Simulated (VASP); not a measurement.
# WS2 in VASP: relaxation of the atoms with PBEsol

Aim: the relaxation of the atoms of WS2 with PBEsol.

All numbers are computed with VASP 6.6.1; they aren't measurements. Logs are shortened: lines on timing, memory, paths and dates and some standing lists are left out, and cuts for length are marked.

**1. The cell of the first run**

The cell holds a sheet with vacuum, 3 atoms: a = 3.121 Å, b = 3.121 Å, c = 21.142 Å, α = 90.00°, β = 90.00°, γ = 120.00°.

**2. Relaxation of the atoms, PBEsol**

Input file INCAR:

```
SYSTEM = WS2
PREC     = Accurate       ! precision mode
ENCUT    = 520            ! plane-wave cutoff, eV
EDIFF    = 1E-7           ! SCF threshold, eV
ISMEAR   = 0              ! smearing method
SIGMA    = 0.02           ! smearing width, eV
LREAL    = .FALSE.        ! projectors in reciprocal space
LASPH    = .TRUE.         ! aspherical terms in the spheres
NELM     = 60             ! most SCF steps
ALGO     = Normal         ! electronic algorithm
ISIF     = 2              ! what is computed and relaxed
LWAVE    = .FALSE.        ! write WAVECAR
LCHARG   = .FALSE.        ! write CHGCAR
LDIPOL   = .TRUE.       
IDIPOL   = 3            
DIPOL    = 0.5 0.5 0.500
GGA      = PS             ! functional
IBRION   = 2              ! ionic algorithm
NSW      = 100            ! ionic steps
EDIFFG   = -0.002         ! ionic threshold
```

Input file KPOINTS:

```
regular mesh
0
G
  12 12 1
  0 0 0
```

Input file POSCAR:

```
WS2
1.0
    3.1214700000      0.0000000000      0.0000000000
   -1.5607350000      2.7032723172      0.0000000000
    0.0000000000      0.0000000000     21.1420000000
S W
2 1
Direct
    0.6666666667      0.3333333333      0.4256929335
    0.6666666667      0.3333333333      0.5743070665
    0.3333333333      0.6666666667      0.5000000000
```

Potentials or basis: VASP PAW PBE potentials, release 64 (S, W_sv).

Launch:

```
cat potpaw_PBE.64/S/POTCAR potpaw_PBE.64/W_sv/POTCAR > POTCAR
mpirun -np 1 vasp_std > vasp.out
```

OUTCAR:

```text
SYSTEM = WS2
   PREC = Accurate
   ENCUT = 520
   EDIFF = 1E-7
   ISMEAR = 0
   LREAL = .FALSE.
   LASPH = .TRUE.
   NELM = 60
   ISIF = 2
   GGA = PS
   IBRION = 2
   NSW = 100
   EDIFFG = -0.002

 ion  position               nearest neighbor table
   1  0.667  0.333  0.426-   3 2.39   3 2.39   3 2.39
   2  0.667  0.333  0.574-   3 2.39   3 2.39   3 2.39
   3  0.333  0.667  0.500-   1 2.39   2 2.39   1 2.39   2 2.39   1 2.39   2 2.39

  LATTYP: Found a hexagonal cell.
 ALAT       =     3.1214700000
 C/A-ratio  =     6.7730908835

  Lattice vectors:

 A1 = (   3.1214700000,   0.0000000000,   0.0000000000)
 A2 = (  -1.5607350000,   2.7032723172,   0.0000000000)
 A3 = (   0.0000000000,   0.0000000000,  21.1420000000)

Analysis of symmetry for initial positions (statically):
=====================================================================
 Subroutine PRICEL returns:
 Original cell was already a primitive cell.

 Routine SETGRP: Setting up the symmetry group for a
 hexagonal supercell.

 Subroutine GETGRP returns: Found 12 space group operations
 (whereof 12 operations were pure point group operations)
 out of a pool of 24 trial point group operations.

The static configuration has the point symmetry D_3h.

Analysis of symmetry for dynamics (positions and initial velocities):
=====================================================================
 Subroutine PRICEL returns:
 Original cell was already a primitive cell.

 Routine SETGRP: Setting up the symmetry group for a
 hexagonal supercell.

 Subroutine GETGRP returns: Found 12 space group operations
 (whereof 12 operations were pure point group operations)
 out of a pool of 24 trial point group operations.

The dynamic configuration has the point symmetry D_3h.

 Subroutine INISYM returns: Found 12 space group operations
 (whereof 12 operations are pure point group operations),
 and found     1 'primitive' translations

----------------------------------------------------------------------------------------

                                     Primitive cell

  volume of cell :     178.4001

  direct lattice vectors                    reciprocal lattice vectors
     3.121470000  0.000000000  0.000000000     0.320361881  0.184961018  0.000000000
    -1.560735000  2.703272317  0.000000000     0.000000000  0.369922036  0.000000000
     0.000000000  0.000000000 21.142000000     0.000000000  0.000000000  0.047299215

  length of vectors
     3.121470000  3.121470000 21.142000000     0.369922036  0.369922036  0.047299215

  position of ions in fractional coordinates (direct lattice)
     0.666666667  0.333333333  0.425692934
     0.666666667  0.333333333  0.574307066
     0.333333333  0.666666667  0.500000000

  ion indices of the primitive-cell ions
   primitive index   ion index
                 1           1
                 2           2
                 3           3

----------------------------------------------------------------------------------------

 KPOINTS: regular mesh

Automatic generation of k-mesh.
 Grid dimensions read from file:
 generate k-points for:   12   12    1

 Generating k-lattice:

  Cartesian coordinates                     Fractional coordinates (reciprocal lattice)
     0.026696823  0.015413418  0.000000000     0.083333333  0.000000000  0.000000000
[... 59 lines left out ...]
   ISIF   =      2    stress and relaxation
   ISYM   =      2    0-nonsym 1-usesym 2-fastsym
   POTIM  = 0.5000    time-step for ionic-motion
   TEBEG  =    0.0;   TEEND  =   0.0 temperature during run
   PSTRESS=    0.0 pullay stress
   NELECT =      26.0000    total number of electrons
   NUPDOWN=      -1.0000    fix difference up-down
   EMIN   =  10.00;   EMAX   =-10.00  energy-range for DOS
   EFERMI =   0.00;   METHOD = LEGACY
   ISMEAR =     0;   SIGMA  =   0.02  broadening in eV -4-tet -1-fermi 0-gaus
   EFERMI_NEDOS =   21; number of points for ismear=-14 and -15
   IALGO  =     38    algorithm
   IMIX   =      4    mixing-type and parameters
     AMIX     =   0.40;   BMIX     =  1.00
     AMIX_MAG =   1.60;   BMIX_MAG =  1.00
  volume/ion in A,a.u.               =      59.47       401.30
  Fermi-wavevector in a.u.,A,eV,Ry     =   0.861524  1.628045 10.098576  0.742224
  Thomas-Fermi vector in A             =   1.979191
   LORBIT       =      0    0 simple, 1 ext, 2 COOP (PROOUT), +10 PAW based schemes
   GGA     = PS    functional components
   LHFCALC =     F    Hartree Fock is set to
   AEXX    =    0.0000 exact exchange contribution
   IVDW    =     0    specifies the selected vdW correction
   LEPSILON=     F    determine dielectric tensor
   LRPA    =     F    only Hartree local field effects (RPA)
 conjugate gradient relaxation of ions
 non-spin polarized calculation
 Gauss-broadening in eV      SIGMA  =   0.02
  energy-cutoff  :      520.00
  volume of cell :      178.40
 maximum number of plane-waves:      4830
 NGX is ok and might be reduce to    24
   NGX = 11   NGY = 11   NGZ = 79

 dipolmoment           0.000000      0.000000      0.000000 electrons x Angstroem

--------------------------------------- Ionic step        1  -------------------------------------------

 number of electron      25.9999996 magnetization

 Free energy of the ion-electron system (eV)
  ---------------------------------------------------
  ext. energy  EPLUGINS =         0.00000000
  ---------------------------------------------------
  free energy    TOTEN  =       -25.24127127 eV

  energy without entropy =      -25.24127127  energy(sigma->0) =      -25.24127127

------------------------ aborting loop because EDIFF is reached ----------------------------------------

  FORCE on cell =-STRESS in cart. coord.  units (eV):
  Direction    XX          YY          ZZ          XY          YZ          ZX
  --------------------------------------------------------------------------------------
  -------------------------------------------------------------------------------------
  Total        0.9366746      0.9366746      0.3547930      0.0000000     -0.0000000     -0.0000000
  in kB        8.4120978      8.4120978      3.1863291      0.0000000     -0.0000000     -0.0000000
  external PRESSURE =       6.6701749 kB  Pullay stress =       0.0000000 kB

 VOLUME and BASIS-vectors are now :
 -----------------------------------------------------------------------------
  energy-cutoff  :      520.00
  volume of cell :      178.40
      direct lattice vectors                 reciprocal lattice vectors
     3.121470000  0.000000000  0.000000000     0.320361881  0.184961018  0.000000000
    -1.560735000  2.703272317  0.000000000     0.000000000  0.369922036  0.000000000
     0.000000000  0.000000000 21.142000000     0.000000000  0.000000000  0.047299215

 POSITION                                       TOTAL-FORCE (eV/Angst)
 -----------------------------------------------------------------------------------
      1.56074      0.90109      9.00000        -0.000000      0.000000     -0.122105
      1.56074      0.90109     12.14200        -0.000000     -0.000000      0.122105
     -0.00000      1.80218     10.57100         0.000000     -0.000000      0.000000
 -----------------------------------------------------------------------------------
    total drift:                               -0.000000      0.000000     -0.000000

  FREE ENERGIE OF THE ION-ELECTRON SYSTEM (eV)
  ---------------------------------------------------
  free  energy   TOTEN  =       -25.2412712693 eV

  energy  without entropy=      -25.2412712693  energy(sigma->0) =      -25.24127127

--------------------------------------- Ionic step        2  -------------------------------------------

 number of electron      25.9999997 magnetization

 dipolmoment           0.000000      0.000000     -0.000000 electrons x Angstroem

 Free energy of the ion-electron system (eV)
  ---------------------------------------------------
  ext. energy  EPLUGINS =         0.00000000
  ---------------------------------------------------
  free energy    TOTEN  =       -25.24198540 eV

  energy without entropy =      -25.24198540  energy(sigma->0) =      -25.24198540

 E-fermi :  -1.8860     XC(G=0):  -3.7316

 val. band max:       -1.9678482822   @ k =   0.3333   0.3333   0.0000
 cond. band min:       0.0034995297   @ k =   0.1667   0.1667   0.0000
 fundamental gap:      1.9713478119
 Fermi energy:        -1.8859739102

 k-point     1 :       0.0000    0.0000    0.0000
  band No.  band energies     occupation
      1     -75.8504      2.00000
      2     -40.1483      2.00000
      3     -39.9231      2.00000
      4     -39.9231      2.00000
      5     -16.9345      2.00000
      6     -15.2559      2.00000
[... 357 lines left out ...]
      4     -40.0614      2.00000
      5     -14.2170      2.00000
      6     -14.2080      2.00000
[... 9 lines left out ...]
     16       2.2260      0.00000
     17       3.9243      0.00000

------------------------ aborting loop because EDIFF is reached ----------------------------------------

 vacuum level on the upper side and lower side of the slab       (xc-potential included)        -0.008        -0.008

  FORCE on cell =-STRESS in cart. coord.  units (eV):
  Direction    XX          YY          ZZ          XY          YZ          ZX
  --------------------------------------------------------------------------------------
  -------------------------------------------------------------------------------------
  Total        0.7947409      0.7947409     -0.0266417      0.0000000      0.0000000     -0.0000000
  in kB        7.1374174      7.1374174     -0.2392643      0.0000000      0.0000000     -0.0000000
  external PRESSURE =       4.6785235 kB  Pullay stress =       0.0000000 kB

 VOLUME and BASIS-vectors are now :
 -----------------------------------------------------------------------------
  energy-cutoff  :      520.00
  volume of cell :      178.40
      direct lattice vectors                 reciprocal lattice vectors
     3.121470000  0.000000000  0.000000000     0.320361881  0.184961018  0.000000000
    -1.560735000  2.703272317  0.000000000     0.000000000  0.369922036  0.000000000
     0.000000000  0.000000000 21.142000000     0.000000000  0.000000000  0.047299215

 POSITION                                       TOTAL-FORCE (eV/Angst)
 -----------------------------------------------------------------------------------
      1.56074      0.90109      8.99411        -0.000000      0.000000     -0.000140
      1.56074      0.90109     12.14789         0.000000      0.000000      0.000140
     -0.00000      1.80218     10.57100        -0.000000     -0.000000      0.000000
 -----------------------------------------------------------------------------------
    total drift:                               -0.000000      0.000000     -0.000000

  FREE ENERGIE OF THE ION-ELECTRON SYSTEM (eV)
  ---------------------------------------------------
  free  energy   TOTEN  =       -25.2419853977 eV

  energy  without entropy=      -25.2419853977  energy(sigma->0) =      -25.24198540

 reached required accuracy - stopping structural energy minimisation

 vacuum level on the upper side and lower side of the slab         3.696         3.696
```

Run time: 3.1 min. Hardware: 1 thread of Intel Xeon 8481C, shared host; peak memory 0.31 GiB.

Results:

```
Free energy               : -25.2420 eV
Energy gained by relaxing : 0.2 meV/atom
Ionic steps               : 2
Band gap on the k mesh    : 1.97 eV (least direct gap 2.06 eV)
```

The path:
```csv
step,energy change (eV),largest force (eV/Å),pressure (GPa)
1,0.0000,0.1221,0.67
2,-0.0007,0.0001,0.47
```

Final structure:
```yaml
crystal:
  lattice:
    - [3.12147, 0.00000, 0.00000]
    - [-1.56073, 2.70327, 0.00000]
    - [0.00000, 0.00000, 21.14200]
  atoms:
    - { symbol: S, position: [0.66667, 0.33333, 0.42541] }
    - { symbol: S, position: [0.66667, 0.33333, 0.57459] }
    - { symbol: W, position: [0.33333, 0.66667, 0.50000] }
```

Caveat: the PAW data sets were made with another functional, which shifts forces and pressure a little; spin-orbit coupling is left out, which moves the levels of the heavy elements.
